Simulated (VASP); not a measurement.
# TaTi4 (P6/mmm) in VASP: single point with PBE

Aim: the single point of TaTi4 with PBE.

All numbers are computed with VASP 6.6.1; they aren't measurements. Logs are shortened: lines on timing, memory, paths and dates and some standing lists are left out, and cuts for length are marked.

## Step 1: The cell of the first run

Symmetry: P6/mmm, No. 191, hexagonal system. Conventional cell: a = 4.742 Å, b = 4.742 Å, c = 4.969 Å, α = 90.00°, β = 90.00°, γ = 120.00°. Ti (site symmetry -6m2) has 5 Ti at 2.48 to 2.74 Å within 3.3 Å. Within 3.3 Å of Ti (site symmetry -6m2) lie 5 Ti at 2.48 to 2.74 Å and 3 Ta at 2.74 Å. Within 3.7 Å of Ta (site symmetry 6/mmm) lie 18 Ti at 2.74 to 3.70 Å.

The cell was generated, and may not be a known phase.

## Step 2: Single point, PBE

Input file INCAR:

```
ALGO = Normal
EDIFF = 1E-6
ENCUT = 500
GGA = PE
GGA_COMPAT = False
ISIF = 2
ISMEAR = 0
LASPH = True
LCHARG = False
LREAL = False
LWAVE = False
NBANDS = 38
NELM = 120
PREC = Accurate
SIGMA = 0.2
```

Input file KPOINTS:

```
k-points
0
Gamma
  5 5 3
```

Input file POSCAR:

```
TaTi4
1.0
    4.7415265034      0.0000000038      0.0000000000
   -2.3707632550      4.1062824028      0.0000000000
    0.0000000000      0.0000000000      4.9687628108
Ti Ta
4 1
Direct
    0.3333333333      0.6666666667      0.0000000000
    0.6666666667      0.3333333333      0.0000000000
    0.3333333333      0.6666666667      0.5000000000
    0.6666666667      0.3333333333      0.5000000000
    0.0000000000      0.0000000000      0.5000000000
```

Potentials or basis: VASP PAW PBE potentials, release 64 (Ti_sv, Ta_pv).

The run is started by

```bash
> cat potpaw_PBE.64/Ti_sv/POTCAR potpaw_PBE.64/Ta_pv/POTCAR > POTCAR
> mpirun -np 1 vasp_std > vasp.out
```

OUTCAR:

```text
EDIFF = 1E-6
   ENCUT = 500
   GGA = PE
   ISIF = 2
   ISMEAR = 0
   LASPH = True
   LREAL = False
   NELM = 120
   PREC = Accurate

 ion  position               nearest neighbor table
   1  0.333  0.667  0.000-   3 2.48   3 2.48   2 2.74   2 2.74   2 2.74
   2  0.667  0.333  0.000-   4 2.48   4 2.48   1 2.74   1 2.74   1 2.74
   3  0.333  0.667  0.500-   1 2.48   1 2.48   4 2.74   5 2.74   4 2.74   5 2.74   5 2.74   4 2.74

   4  0.667  0.333  0.500-   2 2.48   2 2.48   3 2.74   5 2.74   3 2.74   5 2.74   5 2.74   3 2.74

   5  0.000  0.000  0.500-   3 2.74   4 2.74   4 2.74   3 2.74   4 2.74   3 2.74

  LATTYP: Found a hexagonal cell.
 ALAT       =     4.7415265034
 C/A-ratio  =     1.0479247152

  Lattice vectors:

 A1 = (   4.7415265034,   0.0000000038,   0.0000000000)
 A2 = (  -2.3707632550,   4.1062824028,   0.0000000000)
 A3 = (   0.0000000000,   0.0000000000,   4.9687628108)

Analysis of symmetry for initial positions (statically):
=====================================================================
 Subroutine PRICEL returns:
 Original cell was already a primitive cell.

 Routine SETGRP: Setting up the symmetry group for a
 hexagonal supercell.

 Subroutine GETGRP returns: Found 24 space group operations
 (whereof 24 operations were pure point group operations)
 out of a pool of 24 trial point group operations.

The static configuration has the point symmetry D_6h.

Analysis of symmetry for dynamics (positions and initial velocities):
=====================================================================
 Subroutine PRICEL returns:
 Original cell was already a primitive cell.

 Routine SETGRP: Setting up the symmetry group for a
 hexagonal supercell.

 Subroutine GETGRP returns: Found 24 space group operations
 (whereof 24 operations were pure point group operations)
 out of a pool of 24 trial point group operations.

The dynamic configuration has the point symmetry D_6h.

 Subroutine INISYM returns: Found 24 space group operations
 (whereof 24 operations are pure point group operations),
 and found     1 'primitive' translations

[... 79 lines left out ...]
   ISPIN  =      1    spin polarized calculation?
   LNONCOLLINEAR =      F non collinear calculations
   LSORBIT =      F    spin-orbit coupling
   LASPH  =      T    aspherical Exc in radial PAW
   ENCUT  =  500.0 eV  36.75 Ry    6.06 a.u.   8.64  8.64  9.06*2*pi/ulx,y,z
   NELM   =    120;   NELMIN=  2; NELMDL= -5     # of ELM steps
   EDIFF  = 0.1E-05   stopping-criterion for ELM
   LREAL  =      F    real-space projection
   EDIFFG = 0.1E-04   stopping-criterion for IOM
   NSW    =      0    number of steps for IOM
   IBRION =     -1    ionic relax: 0-MD 1-quasi-New 2-CG
   NFREE  =      0    steps in history (QN), initial steepest desc. (CG)
   ISIF   =      2    stress and relaxation
   ISYM   =      2    0-nonsym 1-usesym 2-fastsym
   POTIM  = 0.5000    time-step for ionic-motion
   TEBEG  =    0.0;   TEEND  =   0.0 temperature during run
   PSTRESS=    0.0 pullay stress
   NELECT =      59.0000    total number of electrons
   NUPDOWN=      -1.0000    fix difference up-down
   EMIN   =  10.00;   EMAX   =-10.00  energy-range for DOS
   EFERMI =   0.00;   METHOD = LEGACY
   ISMEAR =     0;   SIGMA  =   0.20  broadening in eV -4-tet -1-fermi 0-gaus
   EFERMI_NEDOS =   21; number of points for ismear=-14 and -15
   IALGO  =     38    algorithm
   IMIX   =      4    mixing-type and parameters
     AMIX     =   0.40;   BMIX     =  1.00
     AMIX_MAG =   1.60;   BMIX_MAG =  1.00
  volume/ion in A,a.u.               =      19.35       130.57
  Fermi-wavevector in a.u.,A,eV,Ry     =   1.388312  2.623529 26.224008  1.927410
  Thomas-Fermi vector in A             =   2.512450
   LORBIT       =      0    0 simple, 1 ext, 2 COOP (PROOUT), +10 PAW based schemes
   GGA     = PE    functional components
   LHFCALC =     F    Hartree Fock is set to
   AEXX    =    0.0000 exact exchange contribution
   IVDW    =     0    specifies the selected vdW correction
   LEPSILON=     F    determine dielectric tensor
   LRPA    =     F    only Hartree local field effects (RPA)
 non-spin polarized calculation
 Gauss-broadening in eV      SIGMA  =   0.20
  energy-cutoff  :      500.00
  volume of cell :       96.74
 maximum number of plane-waves:      2473
 NGX is ok and might be reduce to    36

 number of electron      59.0000017 magnetization

 Free energy of the ion-electron system (eV)
  ---------------------------------------------------
  ext. energy  EPLUGINS =         0.00000000
  ---------------------------------------------------
  free energy    TOTEN  =       -39.22571254 eV

  energy without entropy =      -39.08033850  energy(sigma->0) =      -39.15302552

 E-fermi :   6.5246     XC(G=0): -11.1041

 val. band max:        6.4376457251   @ k =   0.4000   0.0000   0.3333
 cond. band min:       6.5413274697   @ k =   0.0000   0.0000   0.3333
 fundamental gap:      0.1036817445
 Fermi energy:         6.5246404089

 k-point     1 :       0.0000    0.0000    0.0000
  band No.  band energies     occupation
      1     -50.1959      2.00000
      2     -50.0749      2.00000
      3     -49.6541      2.00000
      4     -49.5332      2.00000
      5     -27.9754      2.00000
      6     -27.7839      2.00000
[... 399 lines left out ...]
     37       9.0258      0.00000
     38       9.0262      0.00000

------------------------ aborting loop because EDIFF is reached ----------------------------------------

  FORCE on cell =-STRESS in cart. coord.  units (eV):
  Direction    XX          YY          ZZ          XY          YZ          ZX
  --------------------------------------------------------------------------------------
  -------------------------------------------------------------------------------------
  Total       -0.2171824     -0.2171824     -0.0957630      0.0000000     -0.0000000      0.0000000
  in kB       -3.5968297     -3.5968297     -1.5859625      0.0000000     -0.0000000      0.0000000
  external PRESSURE =      -2.9265406 kB  Pullay stress =       0.0000000 kB

 VOLUME and BASIS-vectors are now :
 -----------------------------------------------------------------------------
  energy-cutoff  :      500.00
  volume of cell :       96.74
      direct lattice vectors                 reciprocal lattice vectors
     4.741526503  0.000000004  0.000000000     0.210902543  0.121764640  0.000000000
    -2.370763255  4.106282403  0.000000000    -0.000000000  0.243529281  0.000000000
     0.000000000  0.000000000  4.968762811     0.000000000  0.000000000  0.201257343

 POSITION                                       TOTAL-FORCE (eV/Angst)
 -----------------------------------------------------------------------------------
     -0.00000      2.73752      0.00000         0.000000      0.000000     -0.000000
      2.37076      1.36876      0.00000        -0.000000     -0.000000      0.000000
     -0.00000      2.73752      2.48438         0.000000      0.000000      0.000000
      2.37076      1.36876      2.48438        -0.000000      0.000000      0.000000
      0.00000      0.00000      2.48438         0.000000      0.000000      0.000000
 -----------------------------------------------------------------------------------
    total drift:                                0.000000      0.000000      0.000000

  FREE ENERGIE OF THE ION-ELECTRON SYSTEM (eV)
  ---------------------------------------------------
  free  energy   TOTEN  =       -39.2257125400 eV

  energy  without entropy=      -39.0803384968  energy(sigma->0) =      -39.15302552
```

OSZICAR:

```text
N       E                     dE             d eps       ncg     rms          rms(c)
DAV:   1     0.782324596728E+03    0.78232E+03   -0.30450E+04   760   0.180E+03
DAV:   2     0.517704372396E+02   -0.73055E+03   -0.71701E+03   760   0.566E+02
DAV:   3    -0.324323987611E+02   -0.84203E+02   -0.81451E+02  1256   0.164E+02
DAV:   4    -0.430132734973E+02   -0.10581E+02   -0.10382E+02  1144   0.486E+01
DAV:   5    -0.436635474588E+02   -0.65027E+00   -0.64865E+00  1216   0.110E+01    0.208E+01
DAV:   6    -0.474545785869E+02   -0.37910E+01   -0.82192E+01  1144   0.499E+01    0.248E+01
DAV:   7    -0.397663432871E+02    0.76882E+01   -0.82026E+01  1066   0.344E+01    0.869E+00
DAV:   8    -0.396132944044E+02    0.15305E+00   -0.11568E+01  1038   0.171E+01    0.493E+00
DAV:   9    -0.392042315689E+02    0.40906E+00   -0.25608E+00  1100   0.804E+00    0.237E+00
DAV:  10    -0.392302257669E+02   -0.25994E-01   -0.38340E-01  1120   0.389E+00    0.148E+00
DAV:  11    -0.392275034153E+02    0.27224E-02   -0.10992E-01  1102   0.194E+00    0.373E-01
DAV:  12    -0.392263522092E+02    0.11512E-02   -0.93152E-03  1092   0.597E-01    0.252E-01
DAV:  13    -0.392257875326E+02    0.56468E-03   -0.22366E-03  1096   0.333E-01    0.810E-02
DAV:  14    -0.392257116386E+02    0.75894E-04   -0.53057E-04  1252   0.117E-01    0.133E-02
DAV:  15    -0.392257133062E+02   -0.16676E-05   -0.32913E-05  1058   0.407E-02    0.703E-03
DAV:  16    -0.392257121978E+02    0.11084E-05   -0.15357E-06   638   0.114E-02    0.412E-03
DAV:  17    -0.392257125400E+02   -0.34214E-06   -0.66814E-07   530   0.679E-03
   1 F= -.39225713E+02 E0= -.39153026E+02  d E =-.145374E+00
```

It took 39 s on 1 thread of Intel Xeon 8481C, shared host; peak memory 0.21 GiB.

What came out:

```
Free energy            : -39.2257 eV
Pressure               : -0.3 GPa
Band gap on the k mesh : zero (an odd number of electrons rules out a gap without spin polarisation)
```

Caveat: the k points lie up to 0.42 Å⁻¹ apart, too coarse for converged energies and pressures of a metal; spin-orbit coupling is left out, which moves the levels of the heavy elements.

The gap in the log of VASP goes by the Fermi energy; the results here count the filled bands.